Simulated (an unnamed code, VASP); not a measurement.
**Pt3Pb in VASP and in the unnamed code**

```
Pt Pb
1.0
     4.09378    0.00000    0.00000
     0.00000    4.09378    0.00000
     0.00000    0.00000    4.09378
Pt Pb
3 1
Direct
  0.00000 0.50000 0.50000
  0.50000 0.00000 0.50000
  0.50000 0.50000 0.00000
  0.00000 0.00000 0.00000
```

Alike in both runs: functional r2SCAN; k mesh 8 × 8 × 8; occupations fermi-dirac, width 0.08 eV; no spin polarisation.

The unnamed code relaxed the structure, and its values are those at the end. VASP's run is a single point on that final structure, the one shown.

|  | VASP | unnamed code |
| --- | --- | --- |
| version | VASP 6.6.1 | unnamed code |
| potentials or method | VASP PAW PBE potentials, release 64 (Pt, Pb_d) | PAW with the unnamed code's default frozen-core files, scalar-relativistic |
| plane-wave cutoff (eV) | 520 | 500 |
| valence electrons in the cell | 44 | 68 |

|  | VASP | unnamed code | unnamed code less VASP |
| --- | --- | --- | --- |
| pressure (GPa) | 0.6 | 0.0 | -0.62 |

VASP's potentials were made for PBE, not for r2SCAN. With one functional, cell and mesh, what is left measures potentials, basis and numerics. VASP's potentials hold 44 valence electrons a cell and the unnamed code's 68, so a difference there can come from the potentials and not from the codes.

Spin-orbit coupling is off throughout.

Time and hardware:

|  | VASP | unnamed code |
| --- | --- | --- |
| wall time | not given | 48 s |
| run on | 1 core | 1 thread |
| processor | AMD EPYC 9R45 (Zen 5) | Arm Neoverse V2 |
| launch command | `mpirun -np 1 vasp_std > vasp.out` | `dft run input.yaml --threads 1 --pin off --max-ram 3072MiB --backend cpu --events-out ev --progress --plain --runs-dir out` |

Each run was timed once on a host shared with other jobs, which can slow it. The unnamed code's time covers its whole relaxation, of 5 steps. The unnamed code was a development build.
